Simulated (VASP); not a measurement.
# As in VASP: single point with LDA

Aim: the single point of As with LDA.

Everything below comes from runs of VASP 6.6.1. Logs are shortened: lines on timing, memory, paths and dates and some standing lists are left out, and cuts for length are marked.

### 1 The cell of the first run

The cell holds a sheet with vacuum, 2 atoms: a = 3.513 Å, b = 3.513 Å, c = 26.600 Å, α = 90.00°, β = 90.00°, γ = 120.00°.

### 2 Single point, LDA

INCAR reads:

```
PREC     = Accurate       # precision mode
ENCUT    = 400            # plane-wave cutoff, eV
EDIFF    = 1E-6           # SCF threshold, eV
ISMEAR   = 0              # smearing method
SIGMA    = 0.03           # smearing width, eV
LREAL    = False          # projectors in reciprocal space
LASPH    = True           # aspherical terms in the spheres
NELM     = 120            # most SCF steps
ALGO     = Normal         # electronic algorithm
ISIF     = 2              # what is computed and relaxed
LWAVE    = False          # write WAVECAR
LCHARG   = False          # write CHGCAR
LDIPOL   = True         
IDIPOL   = 3            
DIPOL    = 0.5 0.5 0.289
NBANDS   = 12             # bands
GGA_COMPAT= False        
NELMDL   = -8
```

KPOINTS reads:

```
Automatic mesh
0
Gamma
  12 12 1
```

POSCAR reads:

```
As
1.0
    3.5128968833      0.0000000000      0.0000000000
   -1.7564484417      3.0422579418      0.0000000000
    0.0000000000      0.0000000000     26.6000000028
As
2
Direct
    0.3333333333      0.6666666667      0.2634995704
    0.6666666667      0.3333333333      0.3154477980
```

Potentials or basis: VASP PAW LDA potentials, release 64 (As).

Started as:

```
$ cat potpaw_LDA.64/As/POTCAR > POTCAR
$ mpirun -np 1 vasp_std > vasp.out
```

OUTCAR:

```text
PREC = Accurate
   ENCUT = 400
   EDIFF = 1E-6
   ISMEAR = 0
   LREAL = False
   LASPH = True
   NELM = 120
   ISIF = 2
   NELMDL = -8

 ion  position               nearest neighbor table
   1  0.333  0.667  0.263-   2 2.45   2 2.45   2 2.45
   2  0.667  0.333  0.315-   1 2.45   1 2.45   1 2.45

  LATTYP: Found a hexagonal cell.
 ALAT       =     3.5128968833
 C/A-ratio  =     7.5720981533

  Lattice vectors:

 A1 = (   3.5128968833,   0.0000000000,   0.0000000000)
 A2 = (  -1.7564484417,   3.0422579418,   0.0000000000)
 A3 = (   0.0000000000,   0.0000000000,  26.6000000028)

Analysis of symmetry for initial positions (statically):
=====================================================================
 Subroutine PRICEL returns:
 Original cell was already a primitive cell.

 Routine SETGRP: Setting up the symmetry group for a
 hexagonal supercell.

 Subroutine GETGRP returns: Found 12 space group operations
 (whereof  6 operations were pure point group operations)
 out of a pool of 24 trial point group operations.

The static configuration has the point symmetry C_3v.
 The point group associated with its full space group is D_3d.

Analysis of symmetry for dynamics (positions and initial velocities):
=====================================================================
 Subroutine PRICEL returns:
 Original cell was already a primitive cell.

 Routine SETGRP: Setting up the symmetry group for a
 hexagonal supercell.

 Subroutine GETGRP returns: Found 12 space group operations
 (whereof  6 operations were pure point group operations)
 out of a pool of 24 trial point group operations.

The dynamic configuration has the point symmetry C_3v.
 The point group associated with its full space group is D_3d.

 Subroutine INISYM returns: Found 12 space group operations
 (whereof  6 operations are pure point group operations),
 and found     1 'primitive' translations

----------------------------------------------------------------------------------------

                                     Primitive cell

  volume of cell :     284.2779

  direct lattice vectors                    reciprocal lattice vectors
     3.512896883  0.000000000  0.000000000     0.284665344  0.164351613  0.000000000
    -1.756448442  3.042257942  0.000000000     0.000000000  0.328703226  0.000000000
     0.000000000  0.000000000 26.600000003     0.000000000  0.000000000  0.037593985

  length of vectors
     3.512896883  3.512896883 26.600000003     0.328703226  0.328703226  0.037593985

  position of ions in fractional coordinates (direct lattice)
     0.333333333  0.666666667  0.263499570
     0.666666667  0.333333333  0.315447798

  ion indices of the primitive-cell ions
   primitive index   ion index
                 1           1
                 2           2

----------------------------------------------------------------------------------------

 KPOINTS: Automatic mesh

Automatic generation of k-mesh.
 Grid dimensions read from file:
 generate k-points for:   12   12    1

 Generating k-lattice:

  Cartesian coordinates                     Fractional coordinates (reciprocal lattice)
     0.023722112  0.013695968  0.000000000     0.083333333 -0.000000000  0.000000000
     0.000000000  0.027391936  0.000000000     0.000000000  0.083333333  0.000000000
     0.000000000  0.000000000  0.037593985     0.000000000  0.000000000  1.000000000

  Length of vectors
     0.027391936  0.027391936  0.037593985

  Shift w.r.t. Gamma in fractional coordinates (k-lattice)
     0.000000000  0.000000000  0.000000000

 Subroutine IBZKPT returns following result:
 ===========================================

 Found     19 irreducible k-points:

 Following reciprocal coordinates:
            Coordinates               Weight
  0.000000  0.000000  0.000000      1.000000
  0.083333  0.000000  0.000000      6.000000
  0.166667  0.000000  0.000000      6.000000
  0.250000  0.000000  0.000000      6.000000
  0.333333  0.000000  0.000000      6.000000
  0.416667  0.000000  0.000000      6.000000
[... 11 lines left out ...]
  0.333333  0.250000  0.000000     12.000000
  0.333333  0.333333  0.000000      2.000000
   k-points           NKPTS =     19   k-points in BZ     NKDIM =     19   number of bands    NBANDS=     12
   number of dos      NEDOS =    301   number of ions     NIONS =      2
   total plane-waves  NPLWV = 103680
   dimension x,y,z NGX =    24 NGY =   24 NGZ =  180
   dimension x,y,z NGXF=    48 NGYF=   48 NGZF=  360
   ions per type =               2
   NGX,Y,Z   is equivalent  to a cutoff of  11.36, 11.36, 11.25 a.u.
   NGXF,Y,Z  is equivalent  to a cutoff of  22.72, 22.72, 22.50 a.u.
 SYSTEM =  unknown system
   PREC   = accura    normal or accurate (medium, high low for compatibility)
   ISTART =      0    job   : 0-new  1-cont  2-samecut
   ICHARG =      2    charge: 1-file 2-atom 10-const
   ISPIN  =      1    spin polarized calculation?
   LNONCOLLINEAR =      F non collinear calculations
   LSORBIT =      F    spin-orbit coupling
   LASPH  =      T    aspherical Exc in radial PAW
   ENCUT  =  400.0 eV  29.40 Ry    5.42 a.u.   5.73  5.73 43.38*2*pi/ulx,y,z
   NELM   =    120;   NELMIN=  2; NELMDL= -8     # of ELM steps
   EDIFF  = 0.1E-05   stopping-criterion for ELM
   LREAL  =      F    real-space projection
   EDIFFG = 0.1E-04   stopping-criterion for IOM
   NSW    =      0    number of steps for IOM
   IBRION =     -1    ionic relax: 0-MD 1-quasi-New 2-CG
   NFREE  =      0    steps in history (QN), initial steepest desc. (CG)
   ISIF   =      2    stress and relaxation
   ISYM   =      2    0-nonsym 1-usesym 2-fastsym
   POTIM  = 0.5000    time-step for ionic-motion
   TEBEG  =    0.0;   TEEND  =   0.0 temperature during run
   PSTRESS=    0.0 pullay stress
   NELECT =      10.0000    total number of electrons
   NUPDOWN=      -1.0000    fix difference up-down
   EMIN   =  10.00;   EMAX   =-10.00  energy-range for DOS
   EFERMI =   0.00;   METHOD = LEGACY
   ISMEAR =     0;   SIGMA  =   0.03  broadening in eV -4-tet -1-fermi 0-gaus
   EFERMI_NEDOS =   21; number of points for ismear=-14 and -15
   IALGO  =     38    algorithm
   IMIX   =      4    mixing-type and parameters
     AMIX     =   0.40;   BMIX     =  1.00
     AMIX_MAG =   1.60;   BMIX_MAG =  1.00
  volume/ion in A,a.u.               =     142.14       959.20
  Fermi-wavevector in a.u.,A,eV,Ry     =   0.536406  1.013661  3.914827  0.287732
  Thomas-Fermi vector in A             =   1.561711
   LORBIT       =      0    0 simple, 1 ext, 2 COOP (PROOUT), +10 PAW based schemes
   GGA     = CA    functional components
   LHFCALC =     F    Hartree Fock is set to
   AEXX    =    0.0000 exact exchange contribution
   IVDW    =     0    specifies the selected vdW correction
   LEPSILON=     F    determine dielectric tensor
   LRPA    =     F    only Hartree local field effects (RPA)
 non-spin polarized calculation
 Gauss-broadening in eV      SIGMA  =   0.03
  energy-cutoff  :      400.00
  volume of cell :      284.28
 maximum number of plane-waves:      5188
 NGX is ok and might be reduce to    24

 dipolmoment           0.000000      0.000000     -0.000005 electrons x Angstroem

 number of electron      10.0000003 magnetization

 dipolmoment           0.000000      0.000000      0.000001 electrons x Angstroem

 Free energy of the ion-electron system (eV)
  ---------------------------------------------------
  ext. energy  EPLUGINS =         0.00000000
  ---------------------------------------------------
  free energy    TOTEN  =       -10.46054639 eV

  energy without entropy =      -10.46054639  energy(sigma->0) =      -10.46054639

 E-fermi :  -3.7949     XC(G=0):  -2.0591

 val. band max:       -3.9720681086   @ k =   0.0000   0.0000   0.0000
 cond. band min:      -2.5406797608   @ k =   0.3333   0.0000   0.0000
 fundamental gap:      1.4313883479
 Fermi energy:        -3.7948957761

 k-point     1 :       0.0000    0.0000    0.0000
  band No.  band energies     occupation
      1     -18.0607      2.00000
      2     -11.3747      2.00000
      3      -4.8030      2.00000
      4      -3.9721      2.00000
      5      -3.9721      2.00000
      6      -1.8575      0.00000
      7      -0.3822      0.00000
      8      -0.3822      0.00000
      9       0.9058      0.00000
     10       1.2583      0.00000
     11       1.6751      0.00000
     12       1.9472      0.00000

 k-point     2 :       0.0833    0.0000    0.0000
  band No.  band energies     occupation
      1     -17.9614      2.00000
      2     -11.3454      2.00000
      3      -4.9475      2.00000
      4      -4.7450      2.00000
      5      -4.2029      2.00000
      6      -1.2534      0.00000
      7      -0.4723      0.00000
      8      -0.1474      0.00000
      9       1.0577      0.00000
     10       1.3710      0.00000
     11       1.7865      0.00000
     12       2.0632      0.00000

 k-point     3 :       0.1667    0.0000    0.0000
  band No.  band energies     occupation
      1     -17.6661      2.00000
      2     -11.3070      2.00000
      3      -6.4117      2.00000
      4      -4.7080      2.00000
      5      -4.6056      2.00000
      6      -1.7289      0.00000
      7       0.2787      0.00000
      8       0.3018      0.00000
      9       1.4128      0.00000
     10       1.7296      0.00000
     11       2.1188      0.00000
     12       2.3996      0.00000

 k-point     4 :       0.2500    0.0000    0.0000
  band No.  band energies     occupation
      1     -17.1845      2.00000
      2     -11.4457      2.00000
      3      -7.5467      2.00000
      4      -5.2364      2.00000
      5      -4.5405      2.00000
      6      -2.3694      0.00000
      7       0.3842      0.00000
      8       0.6054      0.00000
      9       1.7318      0.00000
     10       2.2667      0.00000
     11       2.6690      0.00000
     12       2.9282      0.00000

 k-point     5 :       0.3333    0.0000    0.0000
  band No.  band energies     occupation
      1     -16.5425      2.00000
      2     -12.0167      2.00000
      3      -7.9866      2.00000
      4      -5.6627      2.00000
      5      -4.8496      2.00000
      6      -2.5407      0.00000
      7      -0.2289      0.00000
      8       0.6857      0.00000
      9       2.4398      0.00000
     10       2.6307      0.00000
     11       3.3534      0.00000
     12       3.7019      0.00000
[... 153 lines left out ...]
      1     -15.0963      2.00000
      2     -13.4860      2.00000
      3      -8.0826      2.00000
      4      -6.6846      2.00000
      5      -5.7437      2.00000
      6      -1.4896      0.00000
      7      -0.2839      0.00000
      8       0.1558      0.00000
      9       2.6916      0.00000
     10       4.8776      0.00000
     11       5.0223      0.00000
     12       5.1930      0.00000

 k-point    17 :       0.2500    0.2500    0.0000
  band No.  band energies     occupation
      1     -15.5848      2.00000
      2     -12.8545      2.00000
      3      -8.0880      2.00000
      4      -7.2239      2.00000
      5      -5.1509      2.00000
      6      -1.5320      0.00000
      7      -0.5927      0.00000
      8       1.0904      0.00000
      9       3.5703      0.00000
     10       3.6782      0.00000
     11       4.3206      0.00000
     12       4.5271      0.00000

 k-point    18 :       0.3333    0.2500    0.0000
  band No.  band energies     occupation
      1     -14.8856      2.00000
      2     -13.5639      2.00000
      3      -8.5345      2.00000
      4      -6.6803      2.00000
      5      -5.6863      2.00000
      6      -1.9647      0.00000
      7       0.0573      0.00000
      8       0.7745      0.00000
      9       3.7737      0.00000
     10       4.3431      0.00000
     11       4.7596      0.00000
     12       5.3240      0.00000

 k-point    19 :       0.3333    0.3333    0.0000
  band No.  band energies     occupation
      1     -14.2036      2.00000
      2     -14.2036      2.00000
      3      -8.7978      2.00000
      4      -6.1533      2.00000
      5      -6.1533      2.00000
      6      -2.2458      0.00000
      7       0.5995      0.00000
      8       0.5995      0.00000
      9       4.0022      0.00000
     10       5.1117      0.00000
     11       5.1117      0.00000
     12       5.8836      0.00000

------------------------ aborting loop because EDIFF is reached ----------------------------------------

 vacuum level on the upper side and lower side of the slab       (xc-potential included)        -0.007        -0.007

  FORCE on cell =-STRESS in cart. coord.  units (eV):
  Direction    XX          YY          ZZ          XY          YZ          ZX
  --------------------------------------------------------------------------------------
  -------------------------------------------------------------------------------------
  Total        0.1231578      0.1231578      0.1736843     -0.0000000     -0.0000000      0.0000000
  in kB        0.6941118      0.6941118      0.9788768     -0.0000000     -0.0000000      0.0000000
  external PRESSURE =       0.7890335 kB  Pullay stress =       0.0000000 kB

 VOLUME and BASIS-vectors are now :
 -----------------------------------------------------------------------------
  energy-cutoff  :      400.00
  volume of cell :      284.28
      direct lattice vectors                 reciprocal lattice vectors
     3.512896883  0.000000000  0.000000000     0.284665344  0.164351613  0.000000000
    -1.756448442  3.042257942  0.000000000     0.000000000  0.328703226  0.000000000
     0.000000000  0.000000000 26.600000003     0.000000000  0.000000000  0.037593985

 POSITION                                       TOTAL-FORCE (eV/Angst)
 -----------------------------------------------------------------------------------
     -0.00000      2.02817      7.00909        -0.000000      0.000000     -0.130993
      1.75645      1.01409      8.39091         0.000000     -0.000000      0.130993
 -----------------------------------------------------------------------------------
    total drift:                               -0.000000     -0.000000      0.000015

  FREE ENERGIE OF THE ION-ELECTRON SYSTEM (eV)
  ---------------------------------------------------
  free  energy   TOTEN  =       -10.4605463915 eV

  energy  without entropy=      -10.4605463915  energy(sigma->0) =      -10.46054639

 vacuum level on the upper side and lower side of the slab         1.517         1.517
```

Wall time 83 s (1 thread of AMD EPYC (Zen 3), shared host); peak memory 0.21 GiB.

What came out:

```
Free energy            : -10.4605 eV
Largest force          : 0.131 eV/Å
Band gap on the k mesh : 1.43 eV (least direct gap 2.11 eV)
```

Forces on the atoms (eV/Å):
```
As   0.000  0.000 -0.131
As   0.000  0.000  0.131
```

Levels at points of the mesh, in eV from the valence-band top:
```
           k point  band 2  band 3  band 4  band 5  band 6  band 7  band 8  band 9
(0.00, 0.00, 0.00)   -7.40   -0.83    0.00    0.00    2.11    3.59    3.59    4.88
(0.50, 0.00, 0.00)   -9.40   -3.68   -2.05   -1.80    1.84    2.97    4.61    6.08
```
